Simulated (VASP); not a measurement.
# GaN (P2_1) in VASP: single point with PBEsol

Aim: the single point of GaN with PBEsol.

Everything below comes from runs of VASP 6.6.1. Logs are shortened: lines on timing, memory, paths and dates and some standing lists are left out, and cuts for length are marked.

## 1. The cell of the first run

It takes space group P2_1 (No. 4, monoclinic). Conventional cell: a = 3.183 Å, b = 5.185 Å, c = 3.183 Å, α = 90.00°, β = 120.00°, γ = 90.00°. Ga (site symmetry 1) has 4 N at 1.93 to 1.96 Å within 2.6 Å. N (site symmetry 1) has 4 Ga at 1.93 to 1.96 Å within 2.6 Å.

## 2. Single point, PBEsol (atoms displaced along a vibrational mode)

INCAR

```
  ALGO = Normal
  EDIFF = 1E-6
  ENCUT = 520
  GGA = PS
  ISIF = 2
  ISMEAR = 0
  LASPH = True
  LCHARG = False
  LREAL = False
  LWAVE = False
  NBANDS = 26
  NELM = 60
  PREC = Accurate
  SIGMA = 0.05
```

KPOINTS

```
k-points
0
Gamma
  12 12 6
```

POSCAR

```
GaN
1.0
    3.1825784872      0.0000000000      0.0000000000
   -1.5912892436      2.7561938194      0.0000000000
    0.0000000000      0.0000000000      5.1854260795
Ga N
2 2
Direct
    0.3568991308      0.6666666667      0.9991941071
    0.6431008692      0.3333333333      0.4991941071
    0.3139888182      0.6666666667      0.3758058929
    0.6860111818      0.3333333333      0.8758058929
```

Potentials or basis: VASP PAW PBE potentials, release 64 (Ga_d, N).

Command:

```
$ cat potpaw_PBE.64/Ga_d/POTCAR potpaw_PBE.64/N/POTCAR > POTCAR
$ mpirun -np 1 vasp_std > vasp.out
```

OUTCAR:

```text
EDIFF = 1E-6
   ENCUT = 520
   GGA = PS
   ISIF = 2
   ISMEAR = 0
   LASPH = True
   LREAL = False
   NELM = 60
   PREC = Accurate

 ion  position               nearest neighbor table
   1  0.357  0.667  0.999-   4 1.93   4 1.95   4 1.96   3 1.96
   2  0.643  0.333  0.499-   3 1.93   3 1.95   3 1.96   4 1.96
   3  0.314  0.667  0.376-   2 1.93   2 1.95   2 1.96   1 1.96
   4  0.686  0.333  0.876-   1 1.93   1 1.95   1 1.96   2 1.96

  LATTYP: Found a hexagonal cell.
 ALAT       =     3.1825784872
 C/A-ratio  =     1.6293160091

  Lattice vectors:

 A1 = (   3.1825784872,   0.0000000000,   0.0000000000)
 A2 = (  -1.5912892436,   2.7561938194,   0.0000000000)
 A3 = (   0.0000000000,   0.0000000000,   5.1854260795)

Analysis of symmetry for initial positions (statically):
=====================================================================
 Subroutine PRICEL returns:
 Original cell was already a primitive cell.

 Routine SETGRP: Setting up the symmetry group for a
 hexagonal supercell.

 Subroutine GETGRP returns: Found  2 space group operations
 (whereof  1 operations were pure point group operations)
 out of a pool of 24 trial point group operations.

The static configuration has the point symmetry C_1 .
 The point group associated with its full space group is C_2 .

Analysis of symmetry for dynamics (positions and initial velocities):
=====================================================================
 Subroutine PRICEL returns:
 Original cell was already a primitive cell.

 Routine SETGRP: Setting up the symmetry group for a
 hexagonal supercell.

 Subroutine GETGRP returns: Found  2 space group operations
 (whereof  1 operations were pure point group operations)
 out of a pool of 24 trial point group operations.

The dynamic configuration has the point symmetry C_1 .
 The point group associated with its full space group is C_2 .

 Subroutine INISYM returns: Found  2 space group operations
 (whereof  1 operations are pure point group operations),
 and found     1 'primitive' translations

----------------------------------------------------------------------------------------

                                     Primitive cell

  volume of cell :      45.4855

  direct lattice vectors                    reciprocal lattice vectors
     3.182578487  0.000000000  0.000000000     0.314210633  0.181409593  0.000000000
    -1.591289244  2.756193819  0.000000000     0.000000000  0.362819187  0.000000000
     0.000000000  0.000000000  5.185426080     0.000000000  0.000000000  0.192848183

  length of vectors
     3.182578487  3.182578487  5.185426080     0.362819187  0.362819187  0.192848183

  position of ions in fractional coordinates (direct lattice)
     0.356899131  0.666666667  0.999194107
     0.643100869  0.333333333  0.499194107
     0.313988818  0.666666667  0.375805893
     0.686011182  0.333333333  0.875805893

  ion indices of the primitive-cell ions
   primitive index   ion index
                 1           1
                 2           2
                 3           3
                 4           4

----------------------------------------------------------------------------------------

 KPOINTS: k-points

Automatic generation of k-mesh.
 Grid dimensions read from file:
 generate k-points for:   12   12    6

 Generating k-lattice:

  Cartesian coordinates                     Fractional coordinates (reciprocal lattice)
     0.026184219  0.015117466  0.000000000     0.083333333  0.000000000  0.000000000
     0.000000000  0.030234932  0.000000000     0.000000000  0.083333333  0.000000000
     0.000000000  0.000000000  0.032141364     0.000000000  0.000000000  0.166666667

  Length of vectors
     0.030234932  0.030234932  0.032141364

  Shift w.r.t. Gamma in fractional coordinates (k-lattice)
     0.000000000  0.000000000  0.000000000

 Subroutine IBZKPT returns following result:
 ===========================================

 Found    296 irreducible k-points:

 Following reciprocal coordinates:
            Coordinates               Weight
  0.000000  0.000000  0.000000      1.000000
  0.083333  0.000000  0.000000      2.000000
  0.000000  0.083333  0.000000      2.000000
 -0.083333  0.083333  0.000000      2.000000
  0.166667  0.000000  0.000000      2.000000
  0.000000  0.166667  0.000000      2.000000
[... 16 lines left out ...]
  0.166667  0.083333  0.000000      2.000000
 -0.083333  0.250000  0.000000      2.000000
 [... further k-points ...]
   k-points           NKPTS =    296   k-points in BZ     NKDIM =    296   number of bands    NBANDS=     26
   number of dos      NEDOS =    301   number of ions     NIONS =      4
   total plane-waves  NPLWV =  23040
   dimension x,y,z NGX =    24 NGY =   24 NGZ =   40
   dimension x,y,z NGXF=    48 NGYF=   48 NGZF=   80
   ions per type =               2   2
   NGX,Y,Z   is equivalent  to a cutoff of  12.54, 12.54, 12.82 a.u.
   NGXF,Y,Z  is equivalent  to a cutoff of  25.07, 25.07, 25.65 a.u.
 SYSTEM =  unknown system
   PREC   = accura    normal or accurate (medium, high low for compatibility)
   ISTART =      0    job   : 0-new  1-cont  2-samecut
   ICHARG =      2    charge: 1-file 2-atom 10-const
   ISPIN  =      1    spin polarized calculation?
   LNONCOLLINEAR =      F non collinear calculations
   LSORBIT =      F    spin-orbit coupling
   LASPH  =      T    aspherical Exc in radial PAW
   ENCUT  =  520.0 eV  38.22 Ry    6.18 a.u.   5.92  5.92  9.64*2*pi/ulx,y,z
   NELM   =     60;   NELMIN=  2; NELMDL= -5     # of ELM steps
   EDIFF  = 0.1E-05   stopping-criterion for ELM
   LREAL  =      F    real-space projection
   EDIFFG = 0.1E-04   stopping-criterion for IOM
   NSW    =      0    number of steps for IOM
   IBRION =     -1    ionic relax: 0-MD 1-quasi-New 2-CG
   NFREE  =      0    steps in history (QN), initial steepest desc. (CG)
   ISIF   =      2    stress and relaxation
   ISYM   =      2    0-nonsym 1-usesym 2-fastsym
   POTIM  = 0.5000    time-step for ionic-motion
   TEBEG  =    0.0;   TEEND  =   0.0 temperature during run
   PSTRESS=    0.0 pullay stress
   NELECT =      36.0000    total number of electrons
   NUPDOWN=      -1.0000    fix difference up-down
   EMIN   =  10.00;   EMAX   =-10.00  energy-range for DOS
   EFERMI =   0.00;   METHOD = LEGACY
   ISMEAR =     0;   SIGMA  =   0.05  broadening in eV -4-tet -1-fermi 0-gaus
   EFERMI_NEDOS =   21; number of points for ismear=-14 and -15
   IALGO  =     38    algorithm
   IMIX   =      4    mixing-type and parameters
     AMIX     =   0.40;   BMIX     =  1.00
     AMIX_MAG =   1.60;   BMIX_MAG =  1.00
  volume/ion in A,a.u.               =      11.37        76.74
  Fermi-wavevector in a.u.,A,eV,Ry     =   1.514321  2.861651 31.200438  2.293168
  Thomas-Fermi vector in A             =   2.623994
   LORBIT       =      0    0 simple, 1 ext, 2 COOP (PROOUT), +10 PAW based schemes
   GGA     = PS    functional components
   LHFCALC =     F    Hartree Fock is set to
   AEXX    =    0.0000 exact exchange contribution
   IVDW    =     0    specifies the selected vdW correction
   LEPSILON=     F    determine dielectric tensor
   LRPA    =     F    only Hartree local field effects (RPA)
 non-spin polarized calculation
 Gauss-broadening in eV      SIGMA  =   0.05
  energy-cutoff  :      520.00
  volume of cell :       45.49
 maximum number of plane-waves:      1248
   NGX = 11   NGY = 11   NGZ = 19

 number of electron      35.9999992 magnetization

 Free energy of the ion-electron system (eV)
  ---------------------------------------------------
  ext. energy  EPLUGINS =         0.00000000
  ---------------------------------------------------
  free energy    TOTEN  =       -26.23782628 eV

  energy without entropy =      -26.23782628  energy(sigma->0) =      -26.23782628

 E-fermi :   5.5582     XC(G=0): -11.9311

 val. band max:        5.2903072307   @ k =   0.0000   0.0000   0.0000
 cond. band min:       7.1118578562   @ k =   0.0000   0.0000   0.0000
 fundamental gap:      1.8215506255
 Fermi energy:         5.5581570528

 k-point     1 :       0.0000    0.0000    0.0000
  band No.  band energies     occupation
      1     -10.7789      2.00000
      2      -9.8043      2.00000
      3      -8.1813      2.00000
      4      -8.1672      2.00000
      5      -8.1479      2.00000
      6      -8.1006      2.00000
[... 18 lines left out ...]
     25      16.6738      0.00000
     26      17.1125      0.00000

 k-point     2 :       0.0833    0.0000    0.0000
  band No.  band energies     occupation
      1     -10.7084      2.00000
      2      -9.7860      2.00000
      3      -8.1714      2.00000
      4      -8.1563      2.00000
      5      -8.1288      2.00000
      6      -8.0928      2.00000
[... 18 lines left out ...]
     25      16.7609      0.00000
     26      16.9018      0.00000

 k-point     3 :       0.0000    0.0833    0.0000
  band No.  band energies     occupation
      1     -10.7080      2.00000
      2      -9.7854      2.00000
      3      -8.1736      2.00000
      4      -8.1524      2.00000
      5      -8.1333      2.00000
      6      -8.0908      2.00000
[... 18 lines left out ...]
     25      16.4890      0.00000
     26      17.0971      0.00000

 k-point     4 :      -0.0833    0.0833    0.0000
  band No.  band energies     occupation
      1     -10.7074      2.00000
      2      -9.7852      2.00000
      3      -8.1763      2.00000
      4      -8.1473      2.00000
      5      -8.1361      2.00000
      6      -8.0862      2.00000
[... 18 lines left out ...]
     25      16.3110      0.00000
     26      17.2131      0.00000

 k-point     5 :       0.1667    0.0000    0.0000
  band No.  band energies     occupation
      1     -10.5158      2.00000
      2      -9.7415      2.00000
      3      -8.1404      2.00000
      4      -8.1309      2.00000
      5      -8.0820      2.00000
      6      -8.0513      2.00000
[... 18 lines left out ...]
     25      16.8322      0.00000
     26      17.2846      0.00000

 k-point     6 :       0.0000    0.1667    0.0000
  band No.  band energies     occupation
      1     -10.5143      2.00000
      2      -9.7391      2.00000
      3      -8.1481      2.00000
      4      -8.1237      2.00000
      5      -8.0835      2.00000
      6      -8.0555      2.00000
[... 427 lines left out ...]
 k-point    21 :      -0.0833    0.1667    0.0000
  band No.  band energies     occupation
      1     -10.5742      2.00000
      2      -9.7521      2.00000
      3      -8.1599      2.00000
      4      -8.1231      2.00000
      5      -8.1011      2.00000
      6      -8.0676      2.00000
[... 18 lines left out ...]
     25      16.0878      0.00000
     26      17.2938      0.00000

 k-point    22 :      -0.1667    0.0833    0.0000
  band No.  band energies     occupation
      1     -10.5751      2.00000
      2      -9.7538      2.00000
      3      -8.1552      2.00000
      4      -8.1333      2.00000
      5      -8.0954      2.00000
      6      -8.0691      2.00000
[... 18 lines left out ...]
     25      16.1874      0.00000
     26      17.3428      0.00000

 k-point    23 :       0.1667    0.0833    0.0000
  band No.  band energies     occupation
      1     -10.3517      2.00000
      2      -9.7086      2.00000
      3      -8.1213      2.00000
      4      -8.1139      2.00000
      5      -8.0562      2.00000
      6      -8.0338      2.00000
[... 18 lines left out ...]
     25      16.3356      0.00000
     26      17.7953      0.00000

 k-point    24 :      -0.0833    0.2500    0.0000
  band No.  band energies     occupation
      1     -10.3471      2.00000
      2      -9.7039      2.00000
      3      -8.1291      2.00000
      4      -8.1032      2.00000
      5      -8.0452      2.00000
      6      -8.0118      2.00000
[... 18 lines left out ...]
     25      16.4148      0.00000
     26      17.7422      0.00000

 [... further k-points ...]
[... 5 lines left out ...]
  --------------------------------------------------------------------------------------
  -------------------------------------------------------------------------------------
  Total       -0.1295118     -0.0485962     -0.1067643     -0.0379218      0.0000000      0.0000000
  in kB       -4.5619098     -1.7117467     -3.7606549     -1.3357531      0.0000000      0.0000000
  external PRESSURE =      -3.3447705 kB  Pullay stress =       0.0000000 kB

 VOLUME and BASIS-vectors are now :
 -----------------------------------------------------------------------------
  energy-cutoff  :      520.00
  volume of cell :       45.49
      direct lattice vectors                 reciprocal lattice vectors
     3.182578487  0.000000000  0.000000000     0.314210633  0.181409593  0.000000000
    -1.591289244  2.756193819  0.000000000     0.000000000  0.362819187  0.000000000
     0.000000000  0.000000000  5.185426080     0.000000000  0.000000000  0.192848183

 POSITION                                       TOTAL-FORCE (eV/Angst)
 -----------------------------------------------------------------------------------
      0.07500      1.83746      5.18125        -0.357635      0.017742      0.030612
      1.51629      0.91873      2.58853         0.357635     -0.017742      0.030612
     -0.06157      1.83746      1.94871         0.064989      0.008575     -0.030612
      1.65285      0.91873      4.54143        -0.064989     -0.008575     -0.030612
 -----------------------------------------------------------------------------------
    total drift:                               -0.000000     -0.000001     -0.000763

  FREE ENERGIE OF THE ION-ELECTRON SYSTEM (eV)
  ---------------------------------------------------
  free  energy   TOTEN  =       -26.2378262797 eV

  energy  without entropy=      -26.2378262797  energy(sigma->0) =      -26.23782628
```

Run time: 1.9 min. Hardware: 1 thread of Intel Xeon 6975P-C (Granite Rapids), shared host; peak memory 0.38 GiB.

What came out:

| Property | Result |
| --- | --- |
| Free energy | -26.2378 eV |
| Pressure | -0.3 GPa |
| Largest force | 0.359 eV/Å |
| Band gap on the k mesh | 1.82 eV |

Forces in eV/Å, atoms in the order of the input:
```
Ga  -0.358  0.018  0.031
Ga   0.358 -0.018  0.031
N    0.065  0.009 -0.031
N   -0.065 -0.009 -0.031
```

Levels at points of the mesh, in eV from the valence-band top:
```
           k point  band 14  band 15  band 16  band 17  band 18  band 19  band 20  band 21  band 22  band 23
(0.00, 0.00, 0.00)    -1.12    -1.06    -0.12    -0.08     0.00     1.82     4.16     8.92     9.54    10.14
(0.50, 0.00, 0.00)    -5.53    -4.28    -2.85    -2.37    -1.09     4.75     5.48     6.33     8.56     9.65
(0.00, 0.50, 0.00)    -5.41    -4.32    -2.81    -2.29    -1.09     4.90     5.42     5.89     8.49     9.73
(0.50, 0.50, 0.00)    -5.30    -4.33    -2.81    -2.23    -1.06     5.03     5.36     5.50     8.39    10.15
(0.00, 0.00, 0.50)    -3.93    -0.63    -0.63    -0.55    -0.55     4.15     4.15     8.31     8.31    10.25
(0.50, 0.00, 0.50)    -6.74    -2.06    -2.06    -1.85    -1.85     4.11     4.11     7.74     7.74     9.66
(0.00, 0.50, 0.50)    -6.73    -2.12    -2.12    -1.87    -1.87     4.22     4.22     7.65     7.65     9.80
(0.50, 0.50, 0.50)    -6.74    -2.10    -2.10    -1.97    -1.97     4.37     4.37     7.50     7.50    10.02
```

Caveat: the cell differs from its parent crystal (atoms displaced along a vibrational mode); the PAW data sets were made with another functional, which shifts forces and pressure a little.
